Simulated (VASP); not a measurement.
# TiPt3 (Pm-3m) in VASP: single point with PBEsol

Aim: the single point of TiPt3 with PBEsol.

Program: VASP 6.6.1. These are calculated values, not measurements. Logs are shortened: lines on timing, memory, paths and dates and some standing lists are left out, and cuts for length are marked.

### Step 1. The cell of the first run

The structure is cubic, space group Pm-3m (No. 221). Conventional cell: a = 3.857 Å, b = 3.857 Å, c = 3.857 Å, α = 90.00°, β = 90.00°, γ = 90.00°. Ti (site symmetry m-3m) has 12 Pt at 2.73 Å within 3.6 Å. Pt (site symmetry 4/mmm) has 4 Ti at 2.73 Å and 8 Pt at 2.73 Å within 3.6 Å.

### Step 2. Single point, PBEsol

File INCAR:

```
SYSTEM = TiPt3
PREC = Accurate
ENCUT = 500
EDIFF = 1E-6
ISMEAR = -1
SIGMA = 0.0348
LREAL = .False.
LASPH = .True.
NELM = 120
ALGO = Normal
ISIF = 2
LWAVE = .False.
LCHARG = .False.
GGA = PS
NBANDS = 29
GGA_COMPAT = .False.
```

File KPOINTS:

```
Automatic mesh
0
Gamma
  9 9 9
  0 0 0
```

File POSCAR:

```
TiPt3
1.0
    3.8567530000      0.0000000000      0.0000000000
    0.0000000000      3.8567530000      0.0000000000
    0.0000000000      0.0000000000      3.8567530000
Ti Pt
1 3
Direct
    0.0000000000      0.0000000000      0.0000000000
    0.0000000000      0.5000000000      0.5000000000
    0.5000000000      0.0000000000      0.5000000000
    0.5000000000      0.5000000000      0.0000000000
```

Potentials or basis: VASP PAW PBE potentials, release 64 (Ti_sv, Pt).

Run with:

```
$ cat potpaw_PBE.64/Ti_sv/POTCAR potpaw_PBE.64/Pt/POTCAR > POTCAR
$ mpirun -np 1 vasp_std > vasp.out
```

OUTCAR:

```text
SYSTEM = TiPt3
   PREC = Accurate
   ENCUT = 500
   EDIFF = 1E-6
   ISMEAR = -1
   LREAL = .False.
   LASPH = .True.
   NELM = 120
   ISIF = 2
   GGA = PS

 ion  position               nearest neighbor table
   1  0.000  0.000  0.000-   2 2.73   3 2.73   4 2.73   2 2.73   3 2.73   2 2.73   4 2.73   2 2.73
                             3 2.73   4 2.73   3 2.73   4 2.73
   2  0.000  0.500  0.500-   1 2.73   3 2.73   4 2.73   1 2.73   4 2.73   1 2.73   3 2.73   1 2.73
                             3 2.73   4 2.73   4 2.73   3 2.73
   3  0.500  0.000  0.500-   1 2.73   2 2.73   4 2.73   1 2.73   4 2.73   2 2.73   4 2.73   4 2.73
                             1 2.73   2 2.73   1 2.73   2 2.73
   4  0.500  0.500  0.000-   1 2.73   2 2.73   3 2.73   2 2.73   3 2.73   1 2.73   3 2.73   3 2.73
                             1 2.73   2 2.73   2 2.73   1 2.73

  LATTYP: Found a simple cubic cell.
 ALAT       =     3.8567530000

  Lattice vectors:

 A1 = (   3.8567530000,   0.0000000000,   0.0000000000)
 A2 = (   0.0000000000,   3.8567530000,   0.0000000000)
 A3 = (   0.0000000000,   0.0000000000,   3.8567530000)

Analysis of symmetry for initial positions (statically):
=====================================================================
 Subroutine PRICEL returns:
 Original cell was already a primitive cell.

 Routine SETGRP: Setting up the symmetry group for a
 simple cubic supercell.

 Subroutine GETGRP returns: Found 48 space group operations
 (whereof 48 operations were pure point group operations)
 out of a pool of 48 trial point group operations.

The static configuration has the point symmetry O_h .

Analysis of symmetry for dynamics (positions and initial velocities):
=====================================================================
 Subroutine PRICEL returns:
 Original cell was already a primitive cell.

 Routine SETGRP: Setting up the symmetry group for a
 simple cubic supercell.

 Subroutine GETGRP returns: Found 48 space group operations
 (whereof 48 operations were pure point group operations)
 out of a pool of 48 trial point group operations.

The dynamic configuration has the point symmetry O_h .

 Subroutine INISYM returns: Found 48 space group operations
 (whereof 48 operations are pure point group operations),
 and found     1 'primitive' translations

----------------------------------------------------------------------------------------

                                     Primitive cell

  volume of cell :      57.3674

  direct lattice vectors                    reciprocal lattice vectors
     3.856753000  0.000000000  0.000000000     0.259285466  0.000000000  0.000000000
     0.000000000  3.856753000  0.000000000     0.000000000  0.259285466  0.000000000
     0.000000000  0.000000000  3.856753000     0.000000000  0.000000000  0.259285466

  length of vectors
     3.856753000  3.856753000  3.856753000     0.259285466  0.259285466  0.259285466

  position of ions in fractional coordinates (direct lattice)
     0.000000000  0.000000000  0.000000000
     0.000000000  0.500000000  0.500000000
     0.500000000  0.000000000  0.500000000
     0.500000000  0.500000000  0.000000000

  ion indices of the primitive-cell ions
   primitive index   ion index
                 1           1
                 2           2
                 3           3
                 4           4

----------------------------------------------------------------------------------------

 KPOINTS: Automatic mesh

Automatic generation of k-mesh.
 Grid dimensions read from file:
 generate k-points for:    9    9    9

 Generating k-lattice:

  Cartesian coordinates                     Fractional coordinates (reciprocal lattice)
     0.028809496  0.000000000  0.000000000     0.111111111  0.000000000  0.000000000
     0.000000000  0.028809496  0.000000000     0.000000000  0.111111111  0.000000000
     0.000000000  0.000000000  0.028809496     0.000000000  0.000000000  0.111111111

  Length of vectors
     0.028809496  0.028809496  0.028809496

  Shift w.r.t. Gamma in fractional coordinates (k-lattice)
     0.000000000  0.000000000  0.000000000

 Subroutine IBZKPT returns following result:
 ===========================================

 Found     35 irreducible k-points:

 Following reciprocal coordinates:
            Coordinates               Weight
  0.000000  0.000000  0.000000      1.000000
  0.111111  0.000000  0.000000      6.000000
  0.222222  0.000000  0.000000      6.000000
  0.333333  0.000000  0.000000      6.000000
  0.444444  0.000000  0.000000      6.000000
  0.111111  0.111111  0.000000     12.000000
[... 16 lines left out ...]
  0.333333  0.333333  0.111111     24.000000
  0.444444  0.333333  0.111111     48.000000
 [... further k-points ...]
   k-points           NKPTS =     35   k-points in BZ     NKDIM =     35   number of bands    NBANDS=     29
   number of dos      NEDOS =    301   number of ions     NIONS =      4
   total plane-waves  NPLWV =  21952
   dimension x,y,z NGX =    28 NGY =   28 NGZ =   28
   dimension x,y,z NGXF=    56 NGYF=   56 NGZF=   56
   ions per type =               1   3
   NGX,Y,Z   is equivalent  to a cutoff of  12.07, 12.07, 12.07 a.u.
   NGXF,Y,Z  is equivalent  to a cutoff of  24.14, 24.14, 24.14 a.u.
 SYSTEM =  TiPt3
   PREC   = accura    normal or accurate (medium, high low for compatibility)
   ISTART =      0    job   : 0-new  1-cont  2-samecut
   ICHARG =      2    charge: 1-file 2-atom 10-const
   ISPIN  =      1    spin polarized calculation?
   LNONCOLLINEAR =      F non collinear calculations
   LSORBIT =      F    spin-orbit coupling
   LASPH  =      T    aspherical Exc in radial PAW
   ENCUT  =  500.0 eV  36.75 Ry    6.06 a.u.   7.03  7.03  7.03*2*pi/ulx,y,z
   NELM   =    120;   NELMIN=  2; NELMDL= -5     # of ELM steps
   EDIFF  = 0.1E-05   stopping-criterion for ELM
   LREAL  =      F    real-space projection
   EDIFFG = 0.1E-04   stopping-criterion for IOM
   NSW    =      0    number of steps for IOM
   IBRION =     -1    ionic relax: 0-MD 1-quasi-New 2-CG
   NFREE  =      0    steps in history (QN), initial steepest desc. (CG)
   ISIF   =      2    stress and relaxation
   ISYM   =      2    0-nonsym 1-usesym 2-fastsym
   POTIM  = 0.5000    time-step for ionic-motion
   TEBEG  =    0.0;   TEEND  =   0.0 temperature during run
   PSTRESS=    0.0 pullay stress
   NELECT =      42.0000    total number of electrons
   NUPDOWN=      -1.0000    fix difference up-down
   EMIN   =  10.00;   EMAX   =-10.00  energy-range for DOS
   EFERMI =   0.00;   METHOD = LEGACY
   ISMEAR =    -1;   SIGMA  =   0.03  broadening in eV -4-tet -1-fermi 0-gaus
   EFERMI_NEDOS =   21; number of points for ismear=-14 and -15
   IALGO  =     38    algorithm
   IMIX   =      4    mixing-type and parameters
     AMIX     =   0.40;   BMIX     =  1.00
     AMIX_MAG =   1.60;   BMIX_MAG =  1.00
  volume/ion in A,a.u.               =      14.34        96.78
  Fermi-wavevector in a.u.,A,eV,Ry     =   1.475489  2.788271 29.620823  2.177069
  Thomas-Fermi vector in A             =   2.590132
   LORBIT       =      0    0 simple, 1 ext, 2 COOP (PROOUT), +10 PAW based schemes
   GGA     = PS    functional components
   LHFCALC =     F    Hartree Fock is set to
   AEXX    =    0.0000 exact exchange contribution
   IVDW    =     0    specifies the selected vdW correction
   LEPSILON=     F    determine dielectric tensor
   LRPA    =     F    only Hartree local field effects (RPA)
 non-spin polarized calculation
  energy-cutoff  :      500.00
  volume of cell :       57.37
 maximum number of plane-waves:      1466
   NGX = 15   NGY = 15   NGZ = 15

 number of electron      42.0000006 magnetization

 Free energy of the ion-electron system (eV)
  ---------------------------------------------------
  ext. energy  EPLUGINS =         0.00000000
  ---------------------------------------------------
  free energy    TOTEN  =       -32.70804755 eV

  energy without entropy =      -32.70303192  energy(sigma->0) =      -32.70553973

 E-fermi :  12.3039     XC(G=0): -13.6040

 val. band max:       12.2549269933   @ k =   0.4444   0.1111   0.1111
 cond. band min:      12.3225657569   @ k =   0.4444   0.1111   0.0000
 fundamental gap:      0.0676387636
 Fermi energy:        12.3039101607

 k-point     1 :       0.0000    0.0000    0.0000
  band No.  band energies     occupation
      1     -45.6187      2.00000
      2     -21.9517      2.00000
      3     -21.9517      2.00000
      4     -21.9517      2.00000
      5       1.6757      2.00000
      6       4.4832      2.00000
[... 21 lines left out ...]
     28      14.4385      0.00000
     29      21.0115      0.00000

 k-point     2 :       0.1111    0.0000    0.0000
  band No.  band energies     occupation
      1     -45.6185      2.00000
      2     -21.9558      2.00000
      3     -21.9524      2.00000
      4     -21.9524      2.00000
      5       1.8452      2.00000
      6       4.5926      2.00000
[... 21 lines left out ...]
     28      15.3016      0.00000
     29      20.6823      0.00000

 k-point     3 :       0.2222    0.0000    0.0000
  band No.  band energies     occupation
      1     -45.6178      2.00000
      2     -21.9662      2.00000
      3     -21.9541      2.00000
      4     -21.9541      2.00000
      5       2.3348      2.00000
      6       4.8898      2.00000
[... 21 lines left out ...]
     28      16.7756      0.00000
     29      20.0543      0.00000

 k-point     4 :       0.3333    0.0000    0.0000
  band No.  band energies     occupation
      1     -45.6170      2.00000
      2     -21.9780      2.00000
      3     -21.9561      2.00000
      4     -21.9561      2.00000
      5       3.0692      2.00000
      6       5.1916      2.00000
[... 21 lines left out ...]
     28      18.3209      0.00000
     29      19.5514      0.00000

 k-point     5 :       0.4444    0.0000    0.0000
  band No.  band energies     occupation
      1     -45.6165      2.00000
      2     -21.9856      2.00000
      3     -21.9574      2.00000
      4     -21.9574      2.00000
      5       3.8047      2.00000
      6       5.1846      2.00000
[... 21 lines left out ...]
     28      19.7678      0.00000
     29      19.7678      0.00000
[... 510 lines left out ...]
     28      18.3714      0.00000
     29      18.4806      0.00000

 k-point    22 :       0.4444    0.2222    0.1111
  band No.  band energies     occupation
      1     -45.6160      2.00000
      2     -21.9809      2.00000
      3     -21.9664      2.00000
      4     -21.9601      2.00000
      5       4.3421      2.00000
      6       5.4552      2.00000
[... 21 lines left out ...]
     28      17.8776      0.00000
     29      19.2051      0.00000

 k-point    23 :       0.3333    0.3333    0.1111
  band No.  band energies     occupation
      1     -45.6160      2.00000
      2     -21.9763      2.00000
      3     -21.9701      2.00000
      4     -21.9609      2.00000
      5       4.1948      2.00000
      6       5.8207      2.00000
[... 21 lines left out ...]
     28      17.2940      0.00000
     29      19.3082      0.00000

 k-point    24 :       0.4444    0.3333    0.1111
  band No.  band energies     occupation
      1     -45.6158      2.00000
      2     -21.9779      2.00000
      3     -21.9718      2.00000
      4     -21.9619      2.00000
      5       4.7557      2.00000
      6       5.5457      2.00000
[... 21 lines left out ...]
     28      16.5572      0.00000
     29      20.0424      0.00000

 [... further k-points ...]

------------------------ aborting loop because EDIFF is reached ----------------------------------------

  FORCE on cell =-STRESS in cart. coord.  units (eV):
  Direction    XX          YY          ZZ          XY          YZ          ZX
  --------------------------------------------------------------------------------------
  -------------------------------------------------------------------------------------
  Total        3.3103279      3.3103279      3.3103279      0.0000000      0.0000000     -0.0000000
  in kB       92.4519586     92.4519586     92.4519586      0.0000000      0.0000000     -0.0000000
  external PRESSURE =      92.4519586 kB  Pullay stress =       0.0000000 kB

 VOLUME and BASIS-vectors are now :
 -----------------------------------------------------------------------------
  energy-cutoff  :      500.00
  volume of cell :       57.37
      direct lattice vectors                 reciprocal lattice vectors
     3.856753000  0.000000000  0.000000000     0.259285466  0.000000000  0.000000000
     0.000000000  3.856753000  0.000000000     0.000000000  0.259285466  0.000000000
     0.000000000  0.000000000  3.856753000     0.000000000  0.000000000  0.259285466

 POSITION                                       TOTAL-FORCE (eV/Angst)
 -----------------------------------------------------------------------------------
      0.00000      0.00000      0.00000         0.000000      0.000000      0.000000
      0.00000      1.92838      1.92838         0.000000      0.000000      0.000000
      1.92838      0.00000      1.92838         0.000000      0.000000      0.000000
      1.92838      1.92838      0.00000         0.000000      0.000000      0.000000
 -----------------------------------------------------------------------------------
    total drift:                                0.000000      0.000000      0.000000

  FREE ENERGIE OF THE ION-ELECTRON SYSTEM (eV)
  ---------------------------------------------------
  free  energy   TOTEN  =       -32.7080475470 eV

  energy  without entropy=      -32.7030319188  energy(sigma->0) =      -32.70553973
```

Wall time 42 s (1 thread of Intel Xeon (Emerald Rapids), shared host); peak memory 0.19 GiB.

Results:

```yaml
Free_energy: -32.7080 eV
Pressure: 9.2 GPa
Band_gap_on_the_k_mesh: zero (bands 21 and 22 overlap by 1.65 eV)
```

Caveat: the cell stands under pressure; the PAW data sets were made with another functional, which shifts forces and pressure a little; spin-orbit coupling is left out, which moves the levels of the heavy elements.

The gap in the log of VASP goes by the Fermi energy; the results here count the filled bands.